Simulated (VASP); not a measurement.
# MoSeS in VASP: single point with PBEsol+D4

Aim: the single point of MoSeS with PBEsol+D4.

Everything below comes from runs of VASP 6.6.1. Logs are shortened: lines on timing, memory, paths and dates and some standing lists are left out, and cuts for length are marked.

## 1. The cell of the first run

The cell holds a slab with vacuum, 3 atoms: a = 3.185 Å, b = 3.185 Å, c = 25.191 Å, α = 90.00°, β = 90.00°, γ = 120.00°.

## 2. Single point, PBEsol+D4

The input, INCAR:

```
PREC = Accurate
ENCUT = 400
EDIFF = 1E-6
ISMEAR = 0
SIGMA = 0.04
LREAL = F
LASPH = T
NELM = 120
ALGO = Normal
ISIF = 2
LWAVE = F
LCHARG = T
LDIPOL = T
IDIPOL = 3
DIPOL = 0.5 0.5 0.611
GGA = PS
IVDW = 13
LELF = T
LVHAR = T
LVACPOTAV = T
NBANDS = 20
GGA_COMPAT = F
NELMDL = -8
```

The input, KPOINTS:

```
Automatic mesh
0
Gamma
  12 12 1
```

The input, POSCAR:

```
MoSeS
1.0
    3.1854210977      0.0000000000      0.0000000000
   -1.5927105489      2.7586555924      0.0000000000
    0.0000000000      0.0000000000     25.1912758847
S Mo Se
1 1 1
Direct
    0.6666666667      0.3333333333      0.5456801663
    0.3333333333      0.6666666667      0.6108466671
    0.6666666667      0.3333333333      0.6778677563
```

Potentials or basis: VASP PAW PBE potentials, release 64 (S, Mo_sv, Se).

The run is started by

```console
$ cat potpaw_PBE.64/S/POTCAR potpaw_PBE.64/Mo_sv/POTCAR potpaw_PBE.64/Se/POTCAR > POTCAR
$ mpirun -np 1 vasp_std > vasp.out
```

OUTCAR:

```text
PREC = Accurate
   ENCUT = 400
   EDIFF = 1E-6
   ISMEAR = 0
   LREAL = F
   LASPH = T
   NELM = 120
   ISIF = 2
   GGA = PS
   IVDW = 13
   NELMDL = -8

 ion  position               nearest neighbor table
   1  0.667  0.333  0.546-   2 2.47   2 2.47   2 2.47
   2  0.333  0.667  0.611-   1 2.47   1 2.47   1 2.47   3 2.50   3 2.50   3 2.50
   3  0.667  0.333  0.678-   2 2.50   2 2.50   2 2.50

  LATTYP: Found a hexagonal cell.
 ALAT       =     3.1854210977
 C/A-ratio  =     7.9083032077

  Lattice vectors:

 A1 = (   3.1854210977,   0.0000000000,   0.0000000000)
 A2 = (  -1.5927105489,   2.7586555924,   0.0000000000)
 A3 = (   0.0000000000,   0.0000000000,  25.1912758847)

Analysis of symmetry for initial positions (statically):
=====================================================================
 Subroutine PRICEL returns:
 Original cell was already a primitive cell.

 Routine SETGRP: Setting up the symmetry group for a
 hexagonal supercell.

 Subroutine GETGRP returns: Found  6 space group operations
 (whereof  6 operations were pure point group operations)
 out of a pool of 24 trial point group operations.

The static configuration has the point symmetry C_3v.

Analysis of symmetry for dynamics (positions and initial velocities):
=====================================================================
 Subroutine PRICEL returns:
 Original cell was already a primitive cell.

 Routine SETGRP: Setting up the symmetry group for a
 hexagonal supercell.

 Subroutine GETGRP returns: Found  6 space group operations
 (whereof  6 operations were pure point group operations)
 out of a pool of 24 trial point group operations.

The dynamic configuration has the point symmetry C_3v.

 Subroutine INISYM returns: Found  6 space group operations
 (whereof  6 operations are pure point group operations),
 and found     1 'primitive' translations

----------------------------------------------------------------------------------------

                                     Primitive cell

  volume of cell :     221.3678

  direct lattice vectors                    reciprocal lattice vectors
     3.185421098  0.000000000  0.000000000     0.313930237  0.181247707  0.000000000
    -1.592710549  2.758655592  0.000000000     0.000000000  0.362495414  0.000000000
     0.000000000  0.000000000 25.191275885     0.000000000  0.000000000  0.039696282

  length of vectors
     3.185421098  3.185421098 25.191275885     0.362495414  0.362495414  0.039696282

  position of ions in fractional coordinates (direct lattice)
     0.666666667  0.333333333  0.545680166
     0.333333333  0.666666667  0.610846667
     0.666666667  0.333333333  0.677867756

  ion indices of the primitive-cell ions
   primitive index   ion index
                 1           1
                 2           2
                 3           3

----------------------------------------------------------------------------------------

 KPOINTS: Automatic mesh

Automatic generation of k-mesh.
 Grid dimensions read from file:
 generate k-points for:   12   12    1

 Generating k-lattice:

  Cartesian coordinates                     Fractional coordinates (reciprocal lattice)
     0.026160853  0.015103976  0.000000000     0.083333333 -0.000000000  0.000000000
     0.000000000  0.030207951  0.000000000     0.000000000  0.083333333  0.000000000
     0.000000000  0.000000000  0.039696282     0.000000000  0.000000000  1.000000000

  Length of vectors
     0.030207951  0.030207951  0.039696282

  Shift w.r.t. Gamma in fractional coordinates (k-lattice)
     0.000000000  0.000000000  0.000000000

 Subroutine IBZKPT returns following result:
 ===========================================

 Found     19 irreducible k-points:

 Following reciprocal coordinates:
            Coordinates               Weight
  0.000000  0.000000  0.000000      1.000000
  0.083333  0.000000  0.000000      6.000000
  0.166667  0.000000  0.000000      6.000000
  0.250000 -0.000000  0.000000      6.000000
  0.333333 -0.000000  0.000000      6.000000
  0.416667 -0.000000  0.000000      6.000000
[... 11 lines left out ...]
  0.333333  0.250000  0.000000     12.000000
  0.333333  0.333333  0.000000      2.000000
   k-points           NKPTS =     19   k-points in BZ     NKDIM =     19   number of bands    NBANDS=     20
   number of dos      NEDOS =    301   number of ions     NIONS =      3
   total plane-waves  NPLWV =  96768
   dimension x,y,z NGX =    24 NGY =   24 NGZ =  168
   dimension x,y,z NGXF=    48 NGYF=   48 NGZF=  336
   ions per type =               1   1   1
   NGX,Y,Z   is equivalent  to a cutoff of  12.53, 12.53, 11.09 a.u.
   NGXF,Y,Z  is equivalent  to a cutoff of  25.05, 25.05, 22.17 a.u.
 SYSTEM =  unknown system
   PREC   = accura    normal or accurate (medium, high low for compatibility)
   ISTART =      0    job   : 0-new  1-cont  2-samecut
   ICHARG =      2    charge: 1-file 2-atom 10-const
   ISPIN  =      1    spin polarized calculation?
   LNONCOLLINEAR =      F non collinear calculations
   LSORBIT =      F    spin-orbit coupling
   LASPH  =      T    aspherical Exc in radial PAW
   ENCUT  =  400.0 eV  29.40 Ry    5.42 a.u.   5.19  5.19 41.08*2*pi/ulx,y,z
   NELM   =    120;   NELMIN=  2; NELMDL= -8     # of ELM steps
   EDIFF  = 0.1E-05   stopping-criterion for ELM
   LREAL  =      F    real-space projection
   EDIFFG = 0.1E-04   stopping-criterion for IOM
   NSW    =      0    number of steps for IOM
   IBRION =     -1    ionic relax: 0-MD 1-quasi-New 2-CG
   NFREE  =      0    steps in history (QN), initial steepest desc. (CG)
   ISIF   =      2    stress and relaxation
   ISYM   =      2    0-nonsym 1-usesym 2-fastsym
   POTIM  = 0.5000    time-step for ionic-motion
   TEBEG  =    0.0;   TEEND  =   0.0 temperature during run
   PSTRESS=    0.0 pullay stress
   NELECT =      26.0000    total number of electrons
   NUPDOWN=      -1.0000    fix difference up-down
   EMIN   =  10.00;   EMAX   =-10.00  energy-range for DOS
   EFERMI =   0.00;   METHOD = LEGACY
   ISMEAR =     0;   SIGMA  =   0.04  broadening in eV -4-tet -1-fermi 0-gaus
   EFERMI_NEDOS =   21; number of points for ismear=-14 and -15
   IALGO  =     38    algorithm
   IMIX   =      4    mixing-type and parameters
     AMIX     =   0.40;   BMIX     =  1.00
     AMIX_MAG =   1.60;   BMIX_MAG =  1.00
  volume/ion in A,a.u.               =      73.79       497.95
  Fermi-wavevector in a.u.,A,eV,Ry     =   0.801729  1.515049  8.745416  0.642770
  Thomas-Fermi vector in A             =   1.909272
   LORBIT       =      0    0 simple, 1 ext, 2 COOP (PROOUT), +10 PAW based schemes
   GGA     = PS    functional components
   LHFCALC =     F    Hartree Fock is set to
   AEXX    =    0.0000 exact exchange contribution
   IVDW    =    13    specifies the selected vdW correction
   LEPSILON=     F    determine dielectric tensor
   LRPA    =     F    only Hartree local field effects (RPA)
 non-spin polarized calculation
 Gauss-broadening in eV      SIGMA  =   0.04
  energy-cutoff  :      400.00
  volume of cell :      221.37
 maximum number of plane-waves:      4051
 NGX is ok and might be reduce to    24
   NGX = 11   NGY = 11   NGZ = 83

 dipolmoment           0.000000      0.000000      0.000017 electrons x Angstroem

 number of electron      26.0000000 magnetization

 dipolmoment           0.000000      0.000000     -0.030554 electrons x Angstroem

 Free energy of the ion-electron system (eV)
  ---------------------------------------------------
  ext. energy  EPLUGINS =         0.00000000
  ---------------------------------------------------
  free energy    TOTEN  =       -22.38101734 eV

  energy without entropy =      -22.38101734  energy(sigma->0) =      -22.38101734

 E-fermi :  -2.2169     XC(G=0):  -3.1938

 val. band max:       -2.4865841395   @ k =   0.3333   0.3333   0.0000
 cond. band min:      -0.9140803403   @ k =   0.1667   0.1667   0.0000
 fundamental gap:      1.5725037991
 Fermi energy:        -2.2168837024

 k-point     1 :       0.0000    0.0000    0.0000
  band No.  band energies     occupation
      1     -63.2230      2.00000
      2     -37.4383      2.00000
      3     -37.1674      2.00000
      4     -37.1674      2.00000
      5     -16.8956      2.00000
      6     -15.5456      2.00000
[... 12 lines left out ...]
     19       3.0080      0.00000
     20       3.1031      0.00000

 k-point     2 :       0.0833    0.0000    0.0000
  band No.  band energies     occupation
      1     -63.2205      2.00000
      2     -37.4333      2.00000
      3     -37.1922      2.00000
      4     -37.1730      2.00000
      5     -16.7918      2.00000
      6     -15.4869      2.00000
[... 12 lines left out ...]
     19       3.1712      0.00000
     20       3.2571      0.00000

 k-point     3 :       0.1667    0.0000    0.0000
  band No.  band energies     occupation
      1     -63.2137      2.00000
      2     -37.4198      2.00000
      3     -37.2599      2.00000
      4     -37.1885      2.00000
      5     -16.4947      2.00000
      6     -15.3182      2.00000
[... 12 lines left out ...]
     19       3.5803      0.00000
     20       3.6737      0.00000

 k-point     4 :       0.2500   -0.0000    0.0000
  band No.  band energies     occupation
      1     -63.2045      2.00000
      2     -37.4012      2.00000
      3     -37.3512      2.00000
      4     -37.2097      2.00000
      5     -16.0495      2.00000
      6     -15.0639      2.00000
[... 12 lines left out ...]
     19       4.1882      0.00000
     20       4.3304      0.00000

 k-point     5 :       0.3333   -0.0000    0.0000
  band No.  band energies     occupation
      1     -63.1952      2.00000
      2     -37.4415      2.00000
      3     -37.3822      2.00000
      4     -37.2309      2.00000
      5     -15.5429      2.00000
      6     -14.7703      2.00000
[... 12 lines left out ...]
     19       4.8151      0.00000
     20       5.0016      0.00000

 k-point     6 :       0.4167   -0.0000    0.0000
  band No.  band energies     occupation
      1     -63.1884      2.00000
      2     -37.5065      2.00000
      3     -37.3685      2.00000
      4     -37.2463      2.00000
      5     -15.1203      2.00000
      6     -14.5125      2.00000
[... 12 lines left out ...]
     19       4.8822      0.00000
     20       5.0101      0.00000

 k-point     7 :       0.5000   -0.0000    0.0000
  band No.  band energies     occupation
      1     -63.1859      2.00000
      2     -37.5300      2.00000
      3     -37.3635      2.00000
      4     -37.2519      2.00000
      5     -14.9536      2.00000
      6     -14.4017      2.00000
[... 12 lines left out ...]
     19       5.0318      0.00000
     20       5.2696      0.00000
[... 162 lines left out ...]
 k-point    15 :       0.3333    0.1667    0.0000
  band No.  band energies     occupation
      1     -63.1859      2.00000
      2     -37.4846      2.00000
      3     -37.3635      2.00000
      4     -37.2990      2.00000
      5     -14.9752      2.00000
      6     -14.4048      2.00000
[... 12 lines left out ...]
     19       5.5584      0.00000
     20       6.0132      0.00000

 k-point    16 :       0.4167    0.1667    0.0000
  band No.  band energies     occupation
      1     -63.1838      2.00000
      2     -37.5002      2.00000
      3     -37.3592      2.00000
      4     -37.3088      2.00000
      5     -14.8299      2.00000
      6     -14.3023      2.00000
[... 12 lines left out ...]
     19       6.1365      0.00000
     20       6.3300      0.00000

 k-point    17 :       0.2500    0.2500    0.0000
  band No.  band energies     occupation
      1     -63.1860      2.00000
      2     -37.4632      2.00000
      3     -37.3635      2.00000
      4     -37.3210      2.00000
      5     -14.9824      2.00000
      6     -14.4056      2.00000
[... 12 lines left out ...]
     19       5.4426      0.00000
     20       5.9227      0.00000

 k-point    18 :       0.3333    0.2500    0.0000
  band No.  band energies     occupation
      1     -63.1826      2.00000
      2     -37.4673      2.00000
      3     -37.3577      2.00000
      4     -37.3565      2.00000
      5     -14.7577      2.00000
      6     -14.2429      2.00000
[... 12 lines left out ...]
     19       5.3559      0.00000
     20       6.4402      0.00000

 k-point    19 :       0.3333    0.3333    0.0000
  band No.  band energies     occupation
      1     -63.1813      2.00000
      2     -37.4383      2.00000
      3     -37.4015      2.00000
      4     -37.3542      2.00000
      5     -14.6771      2.00000
      6     -14.1790      2.00000
[... 12 lines left out ...]
     19       4.5191      0.00000
     20       6.7984      0.00000

------------------------ aborting loop because EDIFF is reached ----------------------------------------

  DFT-D4 for vdW energy calculation

  Edisp (eV):   -0.53628

  FORCE on cell =-STRESS in cart. coord.  units (eV):
  Direction    XX          YY          ZZ          XY          YZ          ZX
  --------------------------------------------------------------------------------------
  -------------------------------------------------------------------------------------
  Total      -0.88836    -0.88836    -2.74791     0.00000     0.00000     0.00000
  in kB      -6.42965    -6.42965   -19.88832     0.00000     0.00000     0.00000
  external pressure =      -10.92 kB  Pullay stress =        0.00 kB

 VOLUME and BASIS-vectors are now :
 -----------------------------------------------------------------------------
  energy-cutoff  :      400.00
  volume of cell :      221.37
      direct lattice vectors                 reciprocal lattice vectors
     3.185421098  0.000000000  0.000000000     0.313930237  0.181247707  0.000000000
    -1.592710549  2.758655592  0.000000000     0.000000000  0.362495414  0.000000000
     0.000000000  0.000000000 25.191275885     0.000000000  0.000000000  0.039696282

 POSITION                                       TOTAL-FORCE (eV/Angst)
 -----------------------------------------------------------------------------------
      1.59271      0.91955     13.74638         0.000000      0.000000      1.692739
     -0.00000      1.83910     15.38801         0.000000      0.000000     -1.774584
      1.59271      0.91955     17.07635        -0.000000      0.000000      0.081845
 -----------------------------------------------------------------------------------
    total drift:                                0.000000      0.000000      0.000218

  FREE ENERGIE OF THE ION-ELECTRON SYSTEM (eV)
  ---------------------------------------------------
  free  energy   TOTEN  =       -22.9173005438 eV

  energy  without entropy=      -22.9173005438  energy(sigma->0) =      -22.91730054

 vacuum level on the upper side and lower side of the slab         2.754         3.383
```

It took 58 s on 1 thread of AMD EPYC 9R45 (Zen 5), shared host; peak memory 0.27 GiB.

Results:

```yaml
Free_energy: -22.9173 eV
Largest_force: 1.775 eV/Å
Band_gap_on_the_k_mesh: 1.57 eV (least direct gap 1.83 eV)
Dispersion_energy_per_atom: -0.179 eV
```

Forces in eV/Å, atoms in the order of the input:
```
S    0.000  0.000  1.693
Mo   0.000  0.000 -1.775
Se   0.000  0.000  0.082
```

Levels at points of the mesh, in eV from the valence-band top:
| k point | band 9 | band 10 | band 11 | band 12 | band 13 | band 14 | band 15 | band 16 | band 17 | band 18 |
| --- | --- | --- | --- | --- | --- | --- | --- | --- | --- | --- |
| (0.00, 0.00, 0.00) | -2.13 | -2.13 | -1.06 | -1.06 | -0.47 | 2.69 | 2.69 | 3.36 | 3.36 | 4.80 |
| (0.50, 0.00, 0.00) | -3.97 | -2.81 | -2.13 | -0.76 | -0.58 | 2.28 | 2.60 | 3.64 | 4.12 | 5.79 |

Caveat: the PAW data sets were made with another functional, which shifts forces and pressure a little.
